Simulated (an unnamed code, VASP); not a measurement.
## One calculation of Be2CdS2, two programs

```
Be Cd S
1.0
     4.84487    0.00000    0.00000
    -2.42244    4.19578    0.00000
     0.00000    0.00000    4.67304
Be Cd S
2 1 2
Direct
  0.33333 0.66667 0.00000
  0.66667 0.33333 0.00000
  0.00000 0.00000 0.00000
  0.33333 0.66667 0.50000
  0.66667 0.33333 0.50000
```

Alike in both runs: task relaxation of cell and atoms; functional PBE; k mesh 6 × 6 × 4; occupations gaussian, width 0.1 eV; no spin polarisation.

|  | VASP | unnamed code |
| --- | --- | --- |
| version | VASP 6.6.1 | unnamed code |
| potentials or method | VASP PAW PBE potentials, release 64 (Be, Cd_sv_GW, S), cutoff 600 eV | scalar-relativistic, plane waves, PAW |
| valence electrons in the cell | 36 | 36 |

The unnamed code gave:

| Quantity | Value |
| --- | --- |
| relaxed volume (Å³/atom) | 15.78 |
| relaxed cell length with the largest relative difference (Å) | 4.520 |

Question: Which values does VASP return?

Answer: Relaxed volume (Å³/atom): 26.68; relaxed cell length with the largest relative difference (Å): 6.455.

One of these differences is far larger than is usual between the two programs; its cause wasn't traced.

Noted on VASP's run: the volume moved by over 15 %.

Time and hardware:

|  | VASP | unnamed code |
| --- | --- | --- |
| wall time | not given | 34 s |
| run on | 1 core | 1 thread |
| processor | AMD EPYC 7R13 (Zen 3) | AMD EPYC (Zen 3) |
| launch command | `mpirun -np 1 vasp_std > vasp.out` | `dft run input.yaml --threads 1 --pin off --max-ram 2560MiB --backend cpu --events-out ev --progress --plain --runs-dir out` |

Each run was timed once on a host shared with other jobs, which can slow it. The unnamed code's time covers its whole relaxation, of 5 steps. The unnamed code was a development build.
